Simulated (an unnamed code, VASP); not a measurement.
**HgTe: VASP and the unnamed code over several settings**

```
Hg Te
1.0
     0.00000    3.19293    3.19293
     3.19293    0.00000    3.19293
     3.19293    3.19293    0.00000
Hg Te
1 1
Direct
  0.00000 0.00000 0.00000
  0.75000 0.75000 0.75000
```

Single points on this cell with VASP 6.6.1 and the unnamed code. Each row is one pair of runs. Alike in all rows: spin: off; k mesh: 4 × 4 × 4; smearing: fermi-dirac, width 0.05 eV; VASP's potentials, cutoff: VASP PAW PBE potentials, release 64 (Hg, Te), 520 eV.

```tsv
level	unnamed code's potentials, cutoff	gap on the k mesh at the Fermi level (eV), VASP	gap on the k mesh at the Fermi level (eV), the unnamed code	pressure (GPa), VASP	pressure (GPa), the unnamed code
r2SCAN0	unnamed-code PAW, 500 eV	0.93	0.96	3.3	3.5
r2SCAN50	unnamed-code PAW, 500 eV	2.22	2.33	2.0	2.5
PBE-based screened hybrid	unnamed-code PAW, 420 eV	none	none	4.8	4.8
```

Gap on the k mesh at the fermi level (eV): the two programs differ by at most 0.11; pressure (GPa): the two programs differ by at most 0.55.

VASP's potentials hold 18 valence electrons a cell and the unnamed code's 36, so a difference there can come from the potentials and not from the codes.

A gap of «none» marks a metal or a gap that the smearing closes.

The k mesh is coarse, so the values compare programs but aren't converged. Spin-orbit coupling is off throughout.

Wall times: r2SCAN50 single point in the unnamed code, 18 s on 2 threads. Between them, the runs used 1 to 2 threads of various Arm Neoverse and Intel Xeon processors. Each time covers all that its run computed. The hosts were shared, so the times are rough. The unnamed code was a development build.
